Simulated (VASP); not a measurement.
# C in VASP: notebook, part 2 of 2

VASP 6.6.1.

### Step 3. Single point, PBEsol+D3(BJ)

Input file INCAR:

```
PREC = Accurate ; ENCUT = 520
EDIFF = 1E-6 ; ISMEAR = -1
SIGMA = 0.15 ; LREAL = False
LASPH = True ; NELM = 80
ALGO = Normal ; ISIF = 2
LWAVE = False ; LCHARG = False
GGA = PS ; IVDW = 12
NBANDS = 16
```

Input file KPOINTS:

```
regular mesh
0
Gamma
  11 11 4
```

Input file POSCAR:

```
C
1.0
    1.2293100024     -2.1285689760      0.0000000000
    1.2293100024      2.1285689760      0.0000000000
    0.0000000000      0.0000000000      6.6474985432
C
4
Direct
    0.0832739427      0.9167260573      0.7500101661
    0.5832739427      0.4167260573      0.2499898339
    0.9167260573      0.0832739427      0.2499898339
    0.4167260573      0.5832739427      0.7500101661
```

Potentials or basis: VASP PAW PBE potentials, release 64 (C).

Command:

```bash
$ cat potpaw_PBE.64/C/POTCAR > POTCAR
$ mpirun -np 1 vasp_std > vasp.out
```

OUTCAR:

```text
PREC = Accurate
   ENCUT = 520
   EDIFF = 1E-6
   ISMEAR = -1
   LREAL = False
   LASPH = True
   NELM = 80
   ISIF = 2
   GGA = PS
   IVDW = 12
 IVDW          = 12

 ion  position               nearest neighbor table
   1  0.083  0.917  0.750-   4 1.42   4 1.42   4 1.42
   2  0.583  0.417  0.250-   3 1.42   3 1.42   3 1.42
   3  0.917  0.083  0.250-   2 1.42   2 1.42   2 1.42
   4  0.417  0.583  0.750-   1 1.42   1 1.42   1 1.42

  LATTYP: Found a base centered orthorhombic cell.
 ALAT       =     2.4586200048
 B/A-ratio  =     1.7315152174
 C/A-ratio  =     2.7037519138

  Lattice vectors:

 A1 = (   1.2293100024,  -2.1285689760,   0.0000000000)
 A2 = (   1.2293100024,   2.1285689760,   0.0000000000)
 A3 = (   0.0000000000,   0.0000000000,   6.6474985432)

Analysis of symmetry for initial positions (statically):
=====================================================================
 Subroutine PRICEL returns:
 Original cell was already a primitive cell.

 Routine SETGRP: Setting up the symmetry group for a
 base centered orthorhombic supercell.

 Subroutine GETGRP returns: Found  8 space group operations
 (whereof  4 operations were pure point group operations)
 out of a pool of  8 trial point group operations.

The static configuration has the point symmetry C_2h.
 The point group associated with its full space group is D_2h.

Analysis of symmetry for dynamics (positions and initial velocities):
=====================================================================
 Subroutine PRICEL returns:
 Original cell was already a primitive cell.

 Routine SETGRP: Setting up the symmetry group for a
 base centered orthorhombic supercell.

 Subroutine GETGRP returns: Found  8 space group operations
 (whereof  4 operations were pure point group operations)
 out of a pool of  8 trial point group operations.

The dynamic configuration has the point symmetry C_2h.
 The point group associated with its full space group is D_2h.

 Subroutine INISYM returns: Found  8 space group operations
 (whereof  4 operations are pure point group operations),
 and found     1 'primitive' translations

----------------------------------------------------------------------------------------

                                     Primitive cell

  volume of cell :      34.7886

  direct lattice vectors                    reciprocal lattice vectors
     1.229310002 -2.128568976  0.000000000     0.406732231 -0.234899600  0.000000000
     1.229310002  2.128568976  0.000000000     0.406732231  0.234899600  0.000000000
     0.000000000  0.000000000  6.647498543     0.000000000  0.000000000  0.150432526

  length of vectors
     2.458049830  2.458049830  6.647498543     0.469690249  0.469690249  0.150432526

  position of ions in fractional coordinates (direct lattice)
     0.083273943  0.916726057  0.750010166
     0.583273943  0.416726057  0.249989834
     0.916726057  0.083273943  0.249989834
     0.416726057  0.583273943  0.750010166

  ion indices of the primitive-cell ions
   primitive index   ion index
                 1           1
                 2           2
                 3           3
                 4           4

[... 26 lines left out ...]
 Following reciprocal coordinates:
            Coordinates               Weight
  0.000000  0.000000  0.000000      1.000000
  0.090909  0.000000  0.000000      4.000000
  0.181818  0.000000  0.000000      4.000000
  0.272727  0.000000  0.000000      4.000000
  0.363636  0.000000  0.000000      4.000000
  0.454545  0.000000  0.000000      4.000000
[... 16 lines left out ...]
 -0.272727  0.181818  0.000000      4.000000
 -0.181818  0.181818  0.000000      2.000000
 [... further k-points ...]
   k-points           NKPTS =    108   k-points in BZ     NKDIM =    108   number of bands    NBANDS=     16
   number of dos      NEDOS =    301   number of ions     NIONS =      4
   total plane-waves  NPLWV =  16200
   dimension x,y,z NGX =    18 NGY =   18 NGZ =   50
   dimension x,y,z NGXF=    36 NGYF=   36 NGZF=  100
   ions per type =               4
   NGX,Y,Z   is equivalent  to a cutoff of  12.17, 12.17, 12.50 a.u.
   NGXF,Y,Z  is equivalent  to a cutoff of  24.35, 24.35, 25.01 a.u.
 SYSTEM =  unknown system
   PREC   = accura    normal or accurate (medium, high low for compatibility)
   ISTART =      0    job   : 0-new  1-cont  2-samecut
   ICHARG =      2    charge: 1-file 2-atom 10-const
   ISPIN  =      1    spin polarized calculation?
   LNONCOLLINEAR =      F non collinear calculations
   LSORBIT =      F    spin-orbit coupling
   LASPH  =      T    aspherical Exc in radial PAW
   ENCUT  =  520.0 eV  38.22 Ry    6.18 a.u.   4.57  4.57 12.36*2*pi/ulx,y,z
   NELM   =     80;   NELMIN=  2; NELMDL= -5     # of ELM steps
   EDIFF  = 0.1E-05   stopping-criterion for ELM
   LREAL  =      F    real-space projection
   EDIFFG = 0.1E-04   stopping-criterion for IOM
   NSW    =      0    number of steps for IOM
   IBRION =     -1    ionic relax: 0-MD 1-quasi-New 2-CG
   NFREE  =      0    steps in history (QN), initial steepest desc. (CG)
   ISIF   =      2    stress and relaxation
   ISYM   =      2    0-nonsym 1-usesym 2-fastsym
   POTIM  = 0.5000    time-step for ionic-motion
   TEBEG  =    0.0;   TEEND  =   0.0 temperature during run
   PSTRESS=    0.0 pullay stress
   NELECT =      16.0000    total number of electrons
   NUPDOWN=      -1.0000    fix difference up-down
   EMIN   =  10.00;   EMAX   =-10.00  energy-range for DOS
   EFERMI =   0.00;   METHOD = LEGACY
   ISMEAR =    -1;   SIGMA  =   0.15  broadening in eV -4-tet -1-fermi 0-gaus
   EFERMI_NEDOS =   21; number of points for ismear=-14 and -15
   IALGO  =     38    algorithm
   IMIX   =      4    mixing-type and parameters
     AMIX     =   0.40;   BMIX     =  1.00
     AMIX_MAG =   1.60;   BMIX_MAG =  1.00
  volume/ion in A,a.u.               =       8.70        58.69
  Fermi-wavevector in a.u.,A,eV,Ry     =   1.263676  2.388001 21.726827  1.596877
  Thomas-Fermi vector in A             =   2.397020
   LORBIT       =      0    0 simple, 1 ext, 2 COOP (PROOUT), +10 PAW based schemes
   GGA     = PS    functional components
   LHFCALC =     F    Hartree Fock is set to
   AEXX    =    0.0000 exact exchange contribution
   IVDW    =    12    specifies the selected vdW correction
   LEPSILON=     F    determine dielectric tensor
   LRPA    =     F    only Hartree local field effects (RPA)
 non-spin polarized calculation
  energy-cutoff  :      520.00
  volume of cell :       34.79
 maximum number of plane-waves:       955
   NGX =  9   NGY =  9   NGZ = 25

 number of electron      15.9999994 magnetization

 Free energy of the ion-electron system (eV)
  ---------------------------------------------------
  ext. energy  EPLUGINS =         0.00000000
  ---------------------------------------------------
  free energy    TOTEN  =       -38.56233497 eV

  energy without entropy =      -38.55771438  energy(sigma->0) =      -38.56002468

 E-fermi :   4.8657     XC(G=0): -10.6281

 val. band max:        4.7464061210   @ k =   0.3636   0.3636   0.0000
 cond. band min:       5.3426302762   @ k =   0.3636   0.2727   0.2500
 fundamental gap:      0.5962241552
 Fermi energy:         4.8657458812

 k-point     1 :       0.0000    0.0000    0.0000
  band No.  band energies     occupation
      1     -14.9595      2.00000
      2     -14.6277      2.00000
      3      -3.9436      2.00000
      4      -1.8288      2.00000
      5       1.7411      2.00000
      6       1.7693      2.00000
[... 433 lines left out ...]
      3      -2.9837      2.00000
      4      -0.9318      2.00000
      5      -0.9239      2.00000
      6      -0.8510      2.00000
[... 8 lines left out ...]
     15      16.0667      0.00000
     16      16.1700      0.00000

 [... further k-points ...]

------------------------ aborting loop because EDIFF is reached ----------------------------------------

 Edisp (eV)   -0.44504

 E8    (eV) :    -0.2164

  FORCE on cell =-STRESS in cart. coord.  units (eV):
  Direction    XX          YY          ZZ          XY          YZ          ZX
  --------------------------------------------------------------------------------------
  -------------------------------------------------------------------------------------
  Total       0.22587     0.22439    -0.02490     0.00000     0.00000     0.00000
  in kB      10.40225    10.33418    -1.14672     0.00000     0.00000     0.00000
  external pressure =        6.53 kB  Pullay stress =        0.00 kB

 VOLUME and BASIS-vectors are now :
 -----------------------------------------------------------------------------
  energy-cutoff  :      520.00
  volume of cell :       34.79
      direct lattice vectors                 reciprocal lattice vectors
     1.229310002 -2.128568976  0.000000000     0.406732231 -0.234899600  0.000000000
     1.229310002  2.128568976  0.000000000     0.406732231  0.234899600  0.000000000
     0.000000000  0.000000000  6.647498543     0.000000000  0.000000000  0.150432526

 POSITION                                       TOTAL-FORCE (eV/Angst)
 -----------------------------------------------------------------------------------
      1.22931      1.77406      4.98569         0.000000      0.000126     -0.000048
      1.22931     -0.35451      1.66181         0.000000      0.000126      0.000048
      1.22931     -1.77406      1.66181         0.000000     -0.000126      0.000048
      1.22931      0.35451      4.98569         0.000000     -0.000126     -0.000048
 -----------------------------------------------------------------------------------
    total drift:                                0.000000     -0.000000     -0.000000

  FREE ENERGIE OF THE ION-ELECTRON SYSTEM (eV)
  ---------------------------------------------------
  free  energy   TOTEN  =       -39.0073793604 eV

  energy  without entropy=      -39.0027587681  energy(sigma->0) =      -39.00506906
```

Wall time 19 s (1 thread of AMD EPYC 9R45 (Zen 5), shared host); peak memory 0.15 GiB.

Results:

* Free energy: -39.0074 eV
* Pressure: 0.7 GPa
* Dispersion energy per atom: -0.111 eV

Stress tensor (GPa, compression positive):
```
 1.04  0.00  0.00
 0.00  1.03  0.00
 0.00  0.00 -0.11
```

Caveat: the PAW data sets were made with another functional, which shifts forces and pressure a little.

### Step 4. Single point, LDA

Input file INCAR:

```
PREC     = Accurate       # precision mode
ENCUT    = 520            # plane-wave cutoff, eV
EDIFF    = 1E-7           # SCF threshold, eV
ISMEAR   = -1             # smearing method
SIGMA    = 0.15           # smearing width, eV
LREAL    = F              # projectors in reciprocal space
LASPH    = T              # aspherical terms in the spheres
NELM     = 60             # most SCF steps
ALGO     = Normal         # electronic algorithm
ISIF     = 2              # what is computed and relaxed
LWAVE    = F              # write WAVECAR
LCHARG   = F              # write CHGCAR
NBANDS   = 16             # bands
```

KPOINTS is that of step 3.

Input file POSCAR:

```
C
1.0
    1.2226298348     -2.1171168360      0.0000000000
    1.2226298348      2.1171168360      0.0000000000
    0.0000000000      0.0000000000      6.7288880621
C
4
Direct
    0.0832748684      0.9167251316      0.7500164853
    0.5832748684      0.4167251316      0.2499835147
    0.9167251316      0.0832748684      0.2499835147
    0.4167251316      0.5832748684      0.7500164853
```

Potentials or basis: VASP PAW LDA potentials, release 64 (C).

Command:

```bash
$ cat potpaw_LDA.64/C/POTCAR > POTCAR
$ mpirun -np 1 vasp_std > vasp.out
```

Wall time 20 s (1 thread of AMD EPYC 9R45 (Zen 5), shared host); peak memory 0.12 GiB.

The run converged. Its results:

```
Free energy : -40.4433 eV
Pressure    : 0.8 GPa
```

Stress tensor (GPa, compression positive):
```
 1.24  0.00  0.00
 0.00  1.24  0.00
 0.00  0.00 -0.14
```

### Step 5. Relaxation of cell and atoms, BLYP+D3(BJ)

This run uses another cell than the first one, of 9.37 Å³/atom.

Input file INCAR:

```
AGGAC = 1.0
AGGAX = 1.0
ALDAC = 0.0
ALDAX = 1.0
ALGO = Normal
EDIFF = 1E-6
EDIFFG = -0.01
ENCUT = 600
GGA = B5
IBRION = 2
ISIF = 3
ISMEAR = -1
IVDW = 12
LASPH = T
LCHARG = F
LREAL = F
LWAVE = F
NELM = 100
NSW = 80
PREC = Accurate
SIGMA = 0.15
VDW_A1 = 0.4298
VDW_A2 = 4.2359
VDW_S6 = 1.0
VDW_S8 = 2.6996
```

Input file KPOINTS:

```
k-points
0
Gamma
  11 11 4
```

Input file POSCAR:

```
C
1.0
    1.2280500000     -2.1270600000      0.0000000000
    1.2280500000      2.1270600000      0.0000000000
    0.0000000000      0.0000000000      7.1732700000
C
4
Direct
    0.0833800000      0.9166200000      0.7531400000
    0.5833800000      0.4166200000      0.2468600000
    0.9166200000      0.0833800000      0.2468600000
    0.4166200000      0.5833800000      0.7531400000
```

Potentials or basis: VASP PAW PBE potentials, release 64 (C).

Command:

```bash
$ cat potpaw_PBE.64/C/POTCAR > POTCAR
$ mpirun -np 1 vasp_std > vasp.out
```

Wall time 8.4 min (1 thread of AMD EPYC 9R45 (Zen 5), shared host); peak memory 0.17 GiB.

It converged, with:

```
Free energy                           : -35.7558 eV
Relaxed volume                        : 8.66 Å³/atom
Relaxed cell                          : a = 2.470 Å, b = 2.470 Å, c = 6.560 Å, α = 90.00°, β = 90.00°, γ = 119.97°
Space group after relaxing (to 0.1 Å) : Fmmm (No. 69)
Energy gained by relaxing             : 12.5 meV/atom
Ionic steps                           : 35
Pressure after relaxing               : -0.1 GPa
Dispersion energy per atom            : -0.305 eV
```

Forces in eV/Å, atoms in the order of the input:
```
C    0.000  0.003 -0.002
C    0.000  0.003  0.002
C    0.000 -0.003  0.002
C    0.000 -0.003 -0.002
```

Stress tensor (GPa, compression positive):
```
-0.09  0.00  0.00
 0.00  0.05  0.00
 0.00  0.00 -0.17
```

Step by step:
| step | energy change (eV) | largest force (eV/Å) | pressure (GPa) | volume (Å³) |
| --- | --- | --- | --- | --- |
| 1 | 0.0000 | 0.0389 | 4.04 | 37.48 |
| 2 | 0.0501 | 0.1403 | -12.58 | 38.76 |
| 3 | -0.0122 | 0.0254 | -1.47 | 37.87 |
| 4 | -0.0176 | 0.0712 | -1.52 | 37.57 |
| 5 | -0.0298 | 0.3586 | -1.56 | 36.66 |
| 6 | -0.0312 | 0.9276 | -1.30 | 34.86 |
| 7 | -0.0350 | 0.6356 | -1.52 | 35.79 |
| 8 | -0.0359 | 0.6151 | -1.46 | 35.75 |
| 9 | -0.0386 | 0.5544 | -1.38 | 35.60 |
| 10 | -0.0431 | 0.4331 | -1.16 | 35.30 |
| 11 | -0.0484 | 0.1922 | -0.65 | 34.71 |
| 12 | -0.0413 | 0.2892 | 0.76 | 33.54 |
| 13 | -0.0489 | 0.0873 | -0.36 | 34.45 |
| 14 | -0.0489 | 0.0767 | -0.32 | 34.42 |
| 15 | -0.0491 | 0.0643 | -0.28 | 34.45 |
| 16 | -0.0493 | 0.0301 | -0.06 | 34.53 |
| 17 | -0.0491 | 0.0607 | 0.35 | 34.69 |
| 18 | -0.0494 | 0.0209 | 0.05 | 34.58 |
| 19 | -0.0494 | 0.0208 | 0.05 | 34.57 |
| 20 | -0.0494 | 0.0207 | 0.05 | 34.57 |
| 21 | -0.0494 | 0.0206 | 0.03 | 34.58 |
| 22 | -0.0494 | 0.0196 | -0.03 | 34.58 |
| 23 | -0.0495 | 0.0193 | -0.16 | 34.60 |
| 24 | -0.0495 | 0.0182 | -0.41 | 34.63 |
| 25 | -0.0495 | 0.0180 | -0.40 | 34.63 |
| 26 | -0.0495 | 0.0168 | -0.39 | 34.63 |
| 27 | -0.0496 | 0.0156 | -0.36 | 34.63 |
| 28 | -0.0497 | 0.0150 | -0.30 | 34.63 |
| 29 | -0.0498 | 0.0189 | -0.19 | 34.64 |
| 30 | -0.0499 | 0.0380 | 0.04 | 34.65 |
| 31 | -0.0500 | 0.0037 | 0.03 | 34.66 |
| 32 | -0.0500 | 0.0191 | 0.02 | 34.66 |
| 33 | -0.0500 | 0.0031 | -0.07 | 34.66 |
| 34 | -0.0500 | 0.0021 | -0.08 | 34.66 |
| 35 | -0.0500 | 0.0030 | -0.07 | 34.66 |

Final structure:
```xyz
4
Lattice="1.2353 -2.1384 0.0000 1.2353 2.1384 0.0000 0.0000 0.0000 6.5604" Properties=species:S:1:pos:R:3 pbc="T T T"
C     1.2353    1.7823    4.9217
C     1.2353   -0.3561    1.6387
C     1.2353   -1.7823    1.6387
C     1.2353    0.3561    4.9217
```

Caveat: the PAW data sets were made with another functional, which shifts forces and pressure a little.

### Step 6. The runs side by side

```csv
task,level,potentials or basis,cell,cutoff (eV),pressure (GPa)
single point,BLYP+D3(BJ),"VASP PAW PBE potentials, release 64 (C)","a = 2.470, b = 2.470, c = 6.584 Å, angles 90.0, 90.0, 120.0°, 4 atoms, atomic positions A",520,0.3
single point,PBEsol+D3(BJ),"VASP PAW PBE potentials, release 64 (C)","a = 2.458, b = 2.458, c = 6.647 Å, angles 90.0, 90.0, 120.0°, 4 atoms, atomic positions A",520,0.7
single point,LDA,"VASP PAW LDA potentials, release 64 (C)","a = 2.445, b = 2.445, c = 6.729 Å, angles 90.0, 90.0, 120.0°, 4 atoms, atomic positions A",520,0.8
relaxation of cell and atoms,BLYP+D3(BJ),"VASP PAW PBE potentials, release 64 (C)","relaxed from a = 2.456, b = 2.456, c = 7.173 Å, angles 90.0, 90.0, 120.0°, 4 atoms, atomic positions B",600,-0.1
```

Alike in all rows: no spin polarisation; k mesh 11 × 11 × 4; smearing fermi-dirac 0.15 eV.

Caveats: the PAW data sets were made with another functional, which shifts forces and pressure a little (at least some runs).

Absolute energies hang on the potentials; compare differences alone.
